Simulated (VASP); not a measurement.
Set up this calculation in VASP 6.6.1, as the native input.

- Task: single point
- Functional: PBE
- Potentials or basis: VASP PAW PBE potentials, release 64 (Ge_d, Si)
- Cutoff: 520 eV
- k mesh: 7 × 7 × 1
- Occupations: gaussian, width 0.1 eV
- Spin: no spin polarisation
- Dipole correction: yes
- Further INCAR settings: ALGO = Normal; EDIFF = 1e-07; NBANDS = 38

The structure of SiGe4 lies in POSCAR:

```
SiGe4
1.0
    4.0740542171      0.0000000000      0.0000000000
    0.0000000000      4.0740542171      0.0000000000
    0.0000000000      0.0000000000     19.8557569412
Ge Si
4 1
Direct
    0.0000000000      0.5000000000      0.2014529092
    0.0000000000      0.0000000000      0.2739958843
    0.5000000000      0.0000000000      0.3493666172
    0.5000000000      0.5000000000      0.4208228861
    0.6250000000      1.0000000000      0.4899513943
```

One way to write it, as run:

INCAR

```
PREC = Accurate
ENCUT = 520
EDIFF = 1E-7
ISMEAR = 0
SIGMA = 0.1
LREAL = False
LASPH = True
NELM = 60
ALGO = Normal
ISIF = 2
LWAVE = False
LCHARG = False
LDIPOL = True
IDIPOL = 3
DIPOL = 0.5 0.5 0.347
GGA = PE
NBANDS = 38
```

KPOINTS

```
regular mesh
0
Gamma
  7 7 1
```

Potentials or basis: VASP PAW PBE potentials, release 64 (Ge_d, Si).

Run with:

```console
$ cat potpaw_PBE.64/Ge_d/POTCAR potpaw_PBE.64/Si/POTCAR > POTCAR
$ mpirun -np 1 vasp_std > vasp.out
```

Results of the run:

```
Largest force          : 0.980 eV/Å
Band gap on the k mesh : zero (bands 30 and 31 overlap by 1.14 eV)
```

It took 4 min on 1 thread of Intel(R) Xeon(R) Platinum 8488C (Sapphire Rapids), on a shared host, peak memory 0.45 GiB.
